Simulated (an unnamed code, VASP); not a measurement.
**Sn2Sb in VASP and in the unnamed code**

INCAR

```
SYSTEM = Sn2Sb
PREC = Accurate
ENCUT = 600
EDIFF = 1E-6
ISMEAR = 0
SIGMA = 0.1
LREAL = .False.
LASPH = .True.
NELM = 80
ALGO = Fast
ISIF = 3
LWAVE = .False.
LCHARG = .False.
GGA = PE
IBRION = 2
NSW = 100
EDIFFG = -0.01
```

The input KPOINTS:

```
Automatic mesh
0
Gamma
  12 12 14
  0 0 0
```

File POSCAR:

```
Sn2Sb
1.0
    5.3238932443      0.0000000000      0.0000000000
   -2.6619466222      4.6106267966      0.0000000000
    0.0000000000      0.0000000000      3.3844341204
Sn Sb
2 1
Direct
    0.3333333333      0.6666666667      0.5000000000
    0.6666666667      0.3333333333      0.5000000000
    0.0000000000      0.0000000000      0.0000000000
```

Input for the unnamed code:

```yaml
crystal:
  lattice:
    - [5.3238932443, 0.0, 0.0]
    - [-2.6619466222, 4.6106267966, 0.0]
    - [0.0, 0.0, 3.3844341204]
  atoms:
    - { symbol: Sn, position: [0.3333333333, 0.6666666667, 0.5] }
    - { symbol: Sn, position: [0.6666666667, 0.3333333333, 0.5] }
    - { symbol: Sb, position: [0.0, 0.0, 0.0] }
basis:
  ecutwfc: 420
kpoints:
  mp_grid: { grid: [12, 12, 14] }
hamiltonian:
  xc: pbe
scf:
  occupations: { method: gaussian, width: 0.1 }
output:
  forces: true
  stress: true
  eigenvalues: true
relax:
  adjacent_minimum: "off"
  f_tol: 0.01
  max_steps: 80
  cell: { stress_tol: 0.05 }
```

Alike in both runs: task relaxation of cell and atoms; functional PBE; k mesh 12 × 12 × 14; occupations gaussian, width 0.1 eV; no spin polarisation.

|  | VASP | unnamed code |
| --- | --- | --- |
| version | VASP 6.6.1 | unnamed code |
| potentials or method | VASP PAW PBE potentials, release 64 (Sn_d, Sb) | scalar-relativistic, plane waves, PAW |
| plane-wave cutoff (eV) | 600 | 420 |
| valence electrons in the cell | 33 | 43 |

The unnamed code gave:

* gap on the k mesh at the Fermi level, each at its own relaxed structure (eV): none
* relaxed volume (Å³/atom): 27.69
* relaxed length of the cell vector where the two differ most in proportion (Å): 3.236

Question: Which values does VASP return?

Answer: gap on the k mesh at the Fermi level, each at its own relaxed structure (eV): none; relaxed volume (Å³/atom): 27.66; relaxed length of the cell vector where the two differ most in proportion (Å): 3.235.

A gap of «none» marks a metal or a gap that the smearing closes. VASP's potentials hold 33 valence electrons a cell and the unnamed code's 43, so a difference there can come from the potentials and not from the codes.

Neither program's run includes spin-orbit coupling. Noted on VASP's run: too few bands were computed for a metal, which touches its energy and stress.

How long it took:

|  | VASP | unnamed code |
| --- | --- | --- |
| wall time | not given | 133 s |
| run on | 1 core | 1 thread |
| processor | virtual AMD Turin | Arm Neoverse V1 |
| launch command | `mpirun -np 1 vasp_std > vasp.out` | `dft run input.yaml --threads 1 --pin off --max-ram 2560MiB --backend cpu --events-out ev --progress --plain --runs-dir out` |

Each run was timed once on a shared host, so it is rough. The unnamed code's time covers its whole relaxation, of 7 steps. The unnamed code was a development build. These times show the scale of the cost.
